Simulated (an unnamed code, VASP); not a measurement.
**CsAs2: VASP beside the unnamed code**

```
CELL_PARAMETERS angstrom
4.52979 0.00000 0.00000
0.00000 4.52979 0.00000
0.00000 0.00000 4.58039
ATOMIC_POSITIONS crystal
Cs 0.00000 0.00000 0.00000
As 0.50000 0.00000 0.74132
As 0.00000 0.50000 0.25868
```

Change from the starting cell: species swapped into the Ta2H type (P-4m2, No. 115).

Alike in both runs: task single point; functional PBE; k mesh 4 × 4 × 4; occupations gaussian, width 0.1 eV; no spin polarisation.

```csv
,VASP,unnamed code
version,VASP 6.6.1,unnamed code
potentials or method,"VASP PAW PBE potentials, release 64 (Cs_sv, As)","scalar-relativistic, plane waves, PAW"
plane-wave cutoff (eV),520,420
valence electrons in the cell,19,39
```

VASP gave:

| Property | Result |
| --- | --- |
| gap on the k mesh at the Fermi level (eV) | none |
| pressure (GPa) | 15.0 |
| traceless stress, the component that is largest in VASP (GPa) | -6.28 |
| rms of the force components (eV/Å) | 1.593 |

Task: Which values does the unnamed code return?

Result: gap on the k mesh at the Fermi level (eV): none; pressure (GPa): 14.2; traceless stress, the component that is largest in VASP (GPa): -5.90; rms of the force components (eV/Å): 1.537.

Atom by atom the forces differ by 0.056 eV/Å (rms over components). A gap of «none» marks a metal or a gap that the smearing closes. VASP's potentials hold 19 valence electrons a cell and the unnamed code's 39, so a difference there can come from the potentials and not from the codes.

Spin-orbit coupling is off throughout.

Cost of the runs:

- unnamed code: 4.1 s of wall time on 1 thread of an Arm Neoverse V1, started by `dft run input.yaml --threads 1 --pin off --max-ram 2048MiB --backend cpu --events-out ev --progress --plain --runs-dir out`.

Each time is that of a single run on a shared host, so it is rough. A run may also have computed things that aren't shown. The unnamed code was a development build. These times show the scale of the cost.
